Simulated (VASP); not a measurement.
# P in VASP: single point with PBEsol

Aim: the single point of P with PBEsol.

Everything below comes from runs of VASP 6.6.1. Logs are shortened: lines on timing, memory, paths and dates and some standing lists are left out, and cuts for length are marked.

**1. The cell of the first run**

The cell holds a slab with vacuum, 48 atoms: a = 13.141 Å, b = 13.298 Å, c = 18.000 Å, α = 90.00°, β = 90.00°, γ = 90.00°.

**2. Single point, PBEsol**

File INCAR:

```
SYSTEM = P
ALGO = Normal
EDIFF = 1E-7
ENCUT = 520
GGA = PS
ISIF = 2
ISMEAR = -1
LASPH = .True.
LCHARG = .False.
LREAL = Auto
LWAVE = .False.
NBANDS = 150
NELM = 80
PREC = Accurate
SIGMA = 0.05
```

File KPOINTS:

```
k-points
0
Gamma
  1 1 1
  0 0 0
```

File POSCAR:

```
P
1.0
   13.1408260000      0.0000000000      0.0000000000
    0.0000000000     13.2980700000      0.0000000000
    0.0000000000      0.0000000000     18.0000000000
P
48
Direct
    0.0000000000      0.0274950000      0.5587670000
    0.0000000000      0.3608280000      0.5587670000
    0.0000000000      0.6941610000      0.5587670000
    0.2500000000      0.0274950000      0.5587670000
    0.2500000000      0.3608280000      0.5587670000
    0.2500000000      0.6941610000      0.5587670000
    0.5000000000      0.0274950000      0.5587670000
    0.5000000000      0.3608280000      0.5587670000
    0.5000000000      0.6941610000      0.5587670000
    0.7500000000      0.0274950000      0.5587670000
    0.7500000000      0.3608280000      0.5587670000
    0.7500000000      0.6941610000      0.5587670000
    0.1250000000      0.1391720000      0.5587670000
    0.1250000000      0.4725050000      0.5587670000
    0.1250000000      0.8058380000      0.5587670000
    0.3750000000      0.1391720000      0.5587670000
    0.3750000000      0.4725050000      0.5587670000
    0.3750000000      0.8058380000      0.5587670000
    0.6250000000      0.1391720000      0.5587670000
    0.6250000000      0.4725050000      0.5587670000
    0.6250000000      0.8058380000      0.5587670000
    0.8750000000      0.1391720000      0.5587670000
    0.8750000000      0.4725050000      0.5587670000
    0.8750000000      0.8058380000      0.5587670000
    0.0000000000      0.3058390000      0.4412330000
    0.0000000000      0.6391720000      0.4412330000
    0.0000000000      0.9725050000      0.4412330000
    0.2500000000      0.3058390000      0.4412330000
    0.2500000000      0.6391720000      0.4412330000
    0.2500000000      0.9725050000      0.4412330000
    0.5000000000      0.3058390000      0.4412330000
    0.5000000000      0.6391720000      0.4412330000
    0.5000000000      0.9725050000      0.4412330000
    0.7500000000      0.3058390000      0.4412330000
    0.7500000000      0.6391720000      0.4412330000
    0.7500000000      0.9725050000      0.4412330000
    0.1250000000      0.1941610000      0.4412330000
    0.1250000000      0.5274950000      0.4412330000
    0.1250000000      0.8608280000      0.4412330000
    0.3750000000      0.1941610000      0.4412330000
    0.3750000000      0.5274950000      0.4412330000
    0.3750000000      0.8608280000      0.4412330000
    0.6250000000      0.1941610000      0.4412330000
    0.6250000000      0.5274950000      0.4412330000
    0.6250000000      0.8608280000      0.4412330000
    0.8750000000      0.1941610000      0.4412330000
    0.8750000000      0.5274950000      0.4412330000
    0.8750000000      0.8608280000      0.4412330000
```

Potentials or basis: VASP PAW PBE potentials, release 64 (P).

The run is started by

```
> cat potpaw_PBE.64/P/POTCAR > POTCAR
> mpirun -np 1 vasp_gam > vasp.out
```

OUTCAR:

```text
SYSTEM = P
   EDIFF = 1E-7
   ENCUT = 520
   GGA = PS
   ISIF = 2
   ISMEAR = -1
   LASPH = .True.
   LREAL = Auto
   NELM = 80
   PREC = Accurate

 ion  position               nearest neighbor table
   1  0.000  0.027  0.559-  13 2.21  22 2.21  27 2.24
   2  0.000  0.361  0.559-  14 2.21  23 2.21  25 2.24
   3  0.000  0.694  0.559-  15 2.21  24 2.21  26 2.24
   4  0.250  0.027  0.559-  13 2.21  16 2.21  30 2.24
   5  0.250  0.361  0.559-  14 2.21  17 2.21  28 2.24
   6  0.250  0.694  0.559-  15 2.21  18 2.21  29 2.24
[... 40 lines left out ...]
  47  0.875  0.527  0.441-  26 2.21  35 2.21  23 2.24
  48  0.875  0.861  0.441-  27 2.21  36 2.21  24 2.24

  LATTYP: Found a simple orthorhombic cell.
 ALAT       =    13.1408260000
 B/A-ratio  =     1.0119660667
 C/A-ratio  =     1.3697769075

  Lattice vectors:

 A1 = (  13.1408260000,   0.0000000000,   0.0000000000)
 A2 = (   0.0000000000,  13.2980700000,   0.0000000000)
 A3 = (   0.0000000000,   0.0000000000,  18.0000000000)

Analysis of symmetry for initial positions (statically):
=====================================================================
 Subroutine PRICEL returns following result:

  LATTYP: Found a simple orthorhombic cell.
 ALAT       =     3.2852065000
 B/A-ratio  =     1.3492907875
 C/A-ratio  =     5.4791076299

  Lattice vectors:

 A1 = (   3.2852065000,   0.0000000000,   0.0000000000)
 A2 = (   0.0000000000,   4.4326988654,   0.0000000000)
 A3 = (   0.0000000000,   0.0000000000,  18.0000000000)

  12 primitive cells build up your supercell.

 Routine SETGRP: Setting up the symmetry group for a
 simple orthorhombic supercell.

 Subroutine GETGRP returns: Found  8 space group operations
 (whereof  4 operations were pure point group operations)
 out of a pool of  8 trial point group operations.

The static configuration has the point symmetry C_2h.
 The point group associated with its full space group is D_2h.

Analysis of symmetry for dynamics (positions and initial velocities):
=====================================================================
 Subroutine PRICEL returns following result:

  LATTYP: Found a simple orthorhombic cell.
 ALAT       =     3.2852065000
 B/A-ratio  =     1.3492907875
 C/A-ratio  =     5.4791076299

  Lattice vectors:

 A1 = (   3.2852065000,   0.0000000000,   0.0000000000)
 A2 = (   0.0000000000,   4.4326988654,   0.0000000000)
 A3 = (   0.0000000000,   0.0000000000,  18.0000000000)

  12 primitive cells build up your supercell.

 Routine SETGRP: Setting up the symmetry group for a
 simple orthorhombic supercell.

 Subroutine GETGRP returns: Found  8 space group operations
 (whereof  4 operations were pure point group operations)
 out of a pool of  8 trial point group operations.

The dynamic configuration has the point symmetry C_2h.
 The point group associated with its full space group is D_2h.

 Subroutine INISYM returns: Found  8 space group operations
 (whereof  4 operations are pure point group operations),
 and found    12 'primitive' translations

----------------------------------------------------------------------------------------

                                     Primitive cell

  volume of cell :     262.1220

  direct lattice vectors                    reciprocal lattice vectors
     3.285206500  0.000000000  0.000000000     0.304394868  0.000000000  0.000000000
     0.000000000  4.432698865  0.000000000     0.000000000  0.225596196  0.000000000
     0.000000000  0.000000000 18.000000000     0.000000000  0.000000000  0.055555556

  length of vectors
     3.285206500  4.432698865 18.000000000     0.304394868  0.225596196  0.055555556

  position of ions in fractional coordinates (direct lattice)
     0.000000000  0.082484835  0.558767000
     0.500000000  0.417515165  0.558767000
     0.000000000  0.917509165  0.441233000
     0.500000000  0.582481835  0.441233000

  ion indices of the primitive-cell ions
   primitive index   ion index
                 1           1
                 2          13
                 3          27
                 4          37

----------------------------------------------------------------------------------------

 KPOINTS: k-points

Automatic generation of k-mesh.
 Grid dimensions read from file:
 generate k-points for:    1    1    1

 Generating k-lattice:

  Cartesian coordinates                     Fractional coordinates (reciprocal lattice)
     0.076098717  0.000000000  0.000000000     1.000000000  0.000000000  0.000000000
     0.000000000  0.075198882  0.000000000     0.000000000  1.000000000  0.000000000
     0.000000000  0.000000000  0.055555556     0.000000000  0.000000000  1.000000000

  Length of vectors
     0.076098717  0.075198882  0.055555556

  Shift w.r.t. Gamma in fractional coordinates (k-lattice)
     0.000000000  0.000000000  0.000000000

 Subroutine IBZKPT returns following result:
 ===========================================

 Found      1 irreducible k-points:

 Following reciprocal coordinates:
            Coordinates               Weight
  0.000000  0.000000  0.000000      1.000000
   k-points           NKPTS =      1   k-points in BZ     NKDIM =      1   number of bands    NBANDS=    150
   number of dos      NEDOS =    301   number of ions     NIONS =     48
   total plane-waves  NPLWV = ******
   dimension x,y,z NGX =    98 NGY =  100 NGZ =  140
   dimension x,y,z NGXF=   196 NGYF=  200 NGZF=  280
   ions per type =              48
   NGX,Y,Z   is equivalent  to a cutoff of  12.40, 12.50, 12.93 a.u.
   NGXF,Y,Z  is equivalent  to a cutoff of  24.80, 25.00, 25.86 a.u.
 SYSTEM =  P
   PREC   = accura    normal or accurate (medium, high low for compatibility)
   ISTART =      0    job   : 0-new  1-cont  2-samecut
   ICHARG =      2    charge: 1-file 2-atom 10-const
   ISPIN  =      1    spin polarized calculation?
   LNONCOLLINEAR =      F non collinear calculations
   LSORBIT =      F    spin-orbit coupling
   LASPH  =      T    aspherical Exc in radial PAW
   ENCUT  =  520.0 eV  38.22 Ry    6.18 a.u.  24.43 24.73 33.47*2*pi/ulx,y,z
   NELM   =     80;   NELMIN=  2; NELMDL= -5     # of ELM steps
   EDIFF  = 0.1E-06   stopping-criterion for ELM
   LREAL  =      T    real-space projection
   EDIFFG = 0.1E-05   stopping-criterion for IOM
   NSW    =      0    number of steps for IOM
   IBRION =     -1    ionic relax: 0-MD 1-quasi-New 2-CG
   NFREE  =      0    steps in history (QN), initial steepest desc. (CG)
   ISIF   =      2    stress and relaxation
   ISYM   =      2    0-nonsym 1-usesym 2-fastsym
   POTIM  = 0.5000    time-step for ionic-motion
   TEBEG  =    0.0;   TEEND  =   0.0 temperature during run
   PSTRESS=    0.0 pullay stress
   NELECT =     240.0000    total number of electrons
   NUPDOWN=      -1.0000    fix difference up-down
   EMIN   =  10.00;   EMAX   =-10.00  energy-range for DOS
   EFERMI =   0.00;   METHOD = LEGACY
   ISMEAR =    -1;   SIGMA  =   0.05  broadening in eV -4-tet -1-fermi 0-gaus
   EFERMI_NEDOS =   21; number of points for ismear=-14 and -15
   IALGO  =     38    algorithm
   IMIX   =      4    mixing-type and parameters
     AMIX     =   0.40;   BMIX     =  1.00
     AMIX_MAG =   1.60;   BMIX_MAG =  1.00
  volume/ion in A,a.u.               =      65.53       442.22
  Fermi-wavevector in a.u.,A,eV,Ry     =   0.694359  1.312148  6.559834  0.482134
  Thomas-Fermi vector in A             =   1.776830
   LORBIT       =      0    0 simple, 1 ext, 2 COOP (PROOUT), +10 PAW based schemes
   GGA     = PS    functional components
   LHFCALC =     F    Hartree Fock is set to
   AEXX    =    0.0000 exact exchange contribution
   IVDW    =     0    specifies the selected vdW correction
   LEPSILON=     F    determine dielectric tensor
   LRPA    =     F    only Hartree local field effects (RPA)
 non-spin polarized calculation
  energy-cutoff  :      520.00
  volume of cell :     3145.46
 maximum number of plane-waves:     42388
 NGX is ok and might be reduce to    98

 number of electron     239.9999985 magnetization

 Free energy of the ion-electron system (eV)
  ---------------------------------------------------
  ext. energy  EPLUGINS =         0.00000000
  ---------------------------------------------------
  free energy    TOTEN  =      -272.44311421 eV

  energy without entropy =     -272.44166443  energy(sigma->0) =     -272.44238932

 E-fermi :  -1.3809     XC(G=0):  -3.4552

 val. band max:       -1.7319169529   @ k =   0.0000   0.0000   0.0000
 cond. band min:      -1.0303116929   @ k =   0.0000   0.0000   0.0000
 fundamental gap:      0.7016052600
 Fermi energy:        -1.3808689707

 k-point     1 :       0.0000    0.0000    0.0000
  band No.  band energies     occupation
      1     -16.9616      2.00000
      2     -16.3737      2.00000
      3     -16.3736      2.00000
      4     -16.2115      2.00000
      5     -16.2115      2.00000
      6     -15.6434      2.00000
[... 124 lines left out ...]
    131       0.1634      0.00000
    132       0.1634      0.00000
 [bands above 132 left out]

------------------------ aborting loop because EDIFF is reached ----------------------------------------

  FORCE on cell =-STRESS in cart. coord.  units (eV):
  Direction    XX          YY          ZZ          XY          YZ          ZX
  --------------------------------------------------------------------------------------
  -------------------------------------------------------------------------------------
  Total        9.9865902     -2.7340152     -6.1255036      0.0000000      0.0000000      0.0000000
  in kB        5.0867926     -1.3926043     -3.1201006      0.0000000      0.0000000      0.0000000
  external PRESSURE =       0.1913626 kB  Pullay stress =       0.0000000 kB

 VOLUME and BASIS-vectors are now :
 -----------------------------------------------------------------------------
  energy-cutoff  :      520.00
  volume of cell :     3145.46
      direct lattice vectors                 reciprocal lattice vectors
    13.140826000  0.000000000  0.000000000     0.076098717  0.000000000  0.000000000
     0.000000000 13.298070000  0.000000000     0.000000000  0.075198882  0.000000000
     0.000000000  0.000000000 18.000000000     0.000000000  0.000000000  0.055555556

 POSITION                                       TOTAL-FORCE (eV/Angst)
 -----------------------------------------------------------------------------------
      0.00000      0.36563     10.05781         0.000000     -0.012839     -0.116411
      0.00000      4.79832     10.05781        -0.000000     -0.012839     -0.116411
      0.00000      9.23100     10.05781         0.000000     -0.012839     -0.116411
      3.28521      0.36563     10.05781         0.000000     -0.012839     -0.116411
      3.28521      4.79832     10.05781        -0.000000     -0.012839     -0.116411
      3.28521      9.23100     10.05781         0.000000     -0.012839     -0.116411
[... 40 lines left out ...]
     11.49822      7.01467      7.94219         0.000000     -0.012839      0.116411
     11.49822     11.44735      7.94219        -0.000000     -0.012839      0.116411
 -----------------------------------------------------------------------------------
    total drift:                               -0.000000     -0.031922      0.007493

  FREE ENERGIE OF THE ION-ELECTRON SYSTEM (eV)
  ---------------------------------------------------
  free  energy   TOTEN  =      -272.4431142105 eV

  energy  without entropy=     -272.4416644257  energy(sigma->0) =     -272.44238932
```

It took 34 min on 1 thread of AMD EPYC 7R43 (Zen 3), shared host; peak memory 2 GiB.

What came out:

```
Free energy            : -272.4431 eV
Largest force          : 0.117 eV/Å
Band gap on the k mesh : 0.70 eV
```

Forces in eV/Å, atoms in the order of the input:
```
P    0.000 -0.013 -0.116
P    0.000 -0.013 -0.116
P    0.000 -0.013 -0.116
P    0.000 -0.013 -0.116
P    0.000 -0.013 -0.116
P    0.000 -0.013 -0.116
P    0.000 -0.013 -0.116
P    0.000 -0.013 -0.116
P    0.000 -0.013 -0.116
P    0.000 -0.013 -0.116
P    0.000 -0.013 -0.116
P    0.000 -0.013 -0.116
P    0.000  0.013 -0.116
P    0.000  0.013 -0.116
P    0.000  0.013 -0.116
P    0.000  0.013 -0.116
P    0.000  0.013 -0.116
P    0.000  0.013 -0.116
P    0.000  0.013 -0.116
P    0.000  0.013 -0.116
P    0.000  0.013 -0.116
P    0.000  0.013 -0.116
P    0.000  0.013 -0.116
P    0.000  0.013 -0.116
P    0.000  0.013  0.116
P    0.000  0.013  0.116
P    0.000  0.013  0.116
P    0.000  0.013  0.116
P    0.000  0.013  0.116
P    0.000  0.013  0.116
P    0.000  0.013  0.116
P    0.000  0.013  0.116
P    0.000  0.013  0.116
P    0.000  0.013  0.116
P    0.000  0.013  0.116
P    0.000  0.013  0.116
P    0.000 -0.013  0.116
P    0.000 -0.013  0.116
P    0.000 -0.013  0.116
P    0.000 -0.013  0.116
P    0.000 -0.013  0.116
P    0.000 -0.013  0.116
P    0.000 -0.013  0.116
P    0.000 -0.013  0.116
P    0.000 -0.013  0.116
P    0.000 -0.013  0.116
P    0.000 -0.013  0.116
P    0.000 -0.013  0.116
```

Levels at points of the mesh, in eV from the valence-band top:
```csv
k point,band 118,band 119,band 120,band 121,band 122,band 123
"(0.00, 0.00, 0.00)",-0.27,-0.27,0.00,0.70,1.18,1.18
```

Caveat: the k points lie up to 0.48 Å⁻¹ apart; there is no dipole correction, which matters where the two faces differ; the PAW data sets were made with another functional, which shifts forces and pressure a little.
